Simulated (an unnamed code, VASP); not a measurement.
## O: VASP beside the unnamed code

```
CELL_PARAMETERS angstrom
0.00000 1.55920 4.00328
1.54914 0.00000 4.00328
1.54914 1.55920 0.00000
ATOMIC_POSITIONS crystal
O 0.08085 0.08085 0.91915
O 0.91915 0.91915 0.08085
```

Change from the starting cell: volume 9.670 Å^3 an atom, stretch along c over the lengths across it, relative to the relaxed cell 1.1282.

Alike in both runs: task single point; functional LDA; k mesh 22 × 22 × 22; occupations gaussian, width 0.15 eV; no spin polarisation.

|  | VASP | unnamed code |
| --- | --- | --- |
| version | VASP 6.6.1 | unnamed code |
| potentials or method | VASP PAW LDA potentials, release 64 (O) | scalar-relativistic, plane waves, PAW |
| plane-wave cutoff (eV) | 520 | 520 |
| valence electrons in the cell | 12 | 12 |

```tsv
	VASP	unnamed code	unnamed code less VASP
gap on the k mesh at the Fermi level (eV)	none	none	-
pressure (GPa)	-9.3	-12.3	-3.00
traceless stress, the component that is largest in VASP (GPa)	-42.10	-48.33	-6.229
rms of the force components (eV/Å)	2.662	3.185	+0.5228
```

LDA's correlation is that of Perdew and Zunger in VASP and of Perdew and Wang (1992) in the unnamed code. Atom by atom the forces differ by 0.523 eV/Å (rms over components). A gap of «none» marks a metal or a gap that the smearing closes.

Noted on VASP's run: spin is off for a triplet molecule.

Time and hardware:

- unnamed code: 20 s of wall time on 1 thread of an AMD EPYC 7R43 (Zen 3), started by `dft run input.yaml --threads 1 --pin off --max-ram 2048MiB --backend cpu --events-out ev --progress --plain --runs-dir out`.

Each time is that of a single run on a shared host, so it is rough. A run may also have computed things that aren't shown. The unnamed code was a development build.
